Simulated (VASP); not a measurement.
Set up this calculation in VASP 6.6.1, as the native input.

| Property | Result |
| --- | --- |
| Task | single point |
| Functional | PBEsol |
| Potentials or basis | VASP PAW PBE potentials, release 64 (Na_pv) |
| Cutoff | 520 eV |
| k mesh | 5 × 5 × 5 |
| Occupations | methfessel-paxton, width 0.05 eV |
| Spin | no spin polarisation |
| Dipole correction | no |
| Further INCAR settings | ALGO = Normal; EDIFF = 1e-06; NBANDS = 22 |

The structure of Na lies in POSCAR:

```
Na
1.0
    5.2510942969      0.0000000000      0.0000000000
    0.0000000000      5.2510942969      0.0000000000
    0.0000000000      0.0000000000      5.2510942969
Na
4
Direct
    0.0000000000      0.0000000000      0.0000000000
    0.0000000000      0.5000000000      0.5000000000
    0.5000000000      0.0000000000      0.5000000000
    0.5000000000      0.5000000000      0.0000000000
```

This isn't the form of Na at room conditions, which is bcc.

One way to write it, as run:

INCAR

```
SYSTEM = Na
  PREC = Accurate
  ENCUT = 520
  EDIFF = 1E-6
  ISMEAR = 1
  SIGMA = 0.05
  LREAL = .False.
  LASPH = .True.
  NELM = 60
  ALGO = Normal
  ISIF = 2
  LWAVE = .False.
  LCHARG = .False.
  GGA = PS
  NBANDS = 22
```

KPOINTS

```
regular mesh
0
Gamma
  5 5 5
  0 0 0
```

Potentials or basis: VASP PAW PBE potentials, release 64 (Na_pv).

Command:

```sh
$ cat potpaw_PBE.64/Na_pv/POTCAR > POTCAR
$ mpirun -np 1 vasp_std > vasp.out
```

Results of the run:

- Pressure: 0.0 GPa
- Band gap on the k mesh: zero (bands 14 and 15 overlap by 2.26 eV)

Caveat: the PAW data sets were made with another functional, which shifts forces and pressure a little.

Wall time 7 s on 1 thread of Intel(R) Xeon(R) 6975P-C (Granite Rapids), with other jobs on the host, peak memory 0.22 GiB.
